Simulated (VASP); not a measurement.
Wanted: the native input for a VASP 6.6.1 run.

* Task: single point
* Functional: PBE
* Potentials or basis: VASP PAW PBE potentials, release 64 (Te, Hg)
* Cutoff: 500 eV
* k mesh: 6 × 6 × 6
* Occupations: fermi-dirac, width 0.003 eV
* Spin: no spin polarisation
* Dipole correction: no
* Further INCAR settings: ALGO = Normal; EDIFF = 1e-06; NBANDS = 16

The structure of HgTe lies in POSCAR:

```
HgTe
1.0
    0.0000000000      3.2200000000      3.2200000000
    3.2200000000      0.0000000000      3.2200000000
    3.2200000000      3.2200000000      0.0000000000
Te Hg
1 1
Direct
    0.7500000000      0.7500000000      0.7500000000
    0.0000000000      0.0000000000      0.0000000000
```

These files were run (other wordings do the same):

INCAR

```
SYSTEM = HgTe
PREC     = Accurate       ! precision mode
ENCUT    = 500            ! plane-wave cutoff, eV
EDIFF    = 1E-6           ! SCF threshold, eV
ISMEAR   = -1             ! smearing method
SIGMA    = 0.003          ! smearing width, eV
LREAL    = .FALSE.        ! projectors in reciprocal space
LASPH    = .TRUE.         ! aspherical terms in the spheres
NELM     = 120            ! most SCF steps
ALGO     = Normal         ! electronic algorithm
ISIF     = 2              ! what is computed and relaxed
LWAVE    = .FALSE.        ! write WAVECAR
LCHARG   = .TRUE.         ! write CHGCAR
GGA      = PE             ! functional
LELF     = .TRUE.         ! ELF
LVHAR    = .TRUE.       
NBANDS   = 16             ! bands
GGA_COMPAT= .FALSE.
```

KPOINTS

```
Automatic mesh
0
G
  6 6 6
  0 0 0
```

Potentials or basis: VASP PAW PBE potentials, release 64 (Te, Hg).

Launch:

```console
$ cat potpaw_PBE.64/Te/POTCAR potpaw_PBE.64/Hg/POTCAR > POTCAR
$ mpirun -np 1 vasp_std > vasp.out
```

It gave:

- Pressure: 4.4 GPa
- Band gap on the k mesh: zero (filled and empty bands touch)

Caveat: the cell stands under pressure; semilocal functionals underestimate gaps, and a narrow one can read as zero; spin-orbit coupling is left out, which moves the levels of the heavy elements.

It took 17 s on 1 thread of Intel Xeon 8481C, on a shared host, peak memory 0.2 GiB.
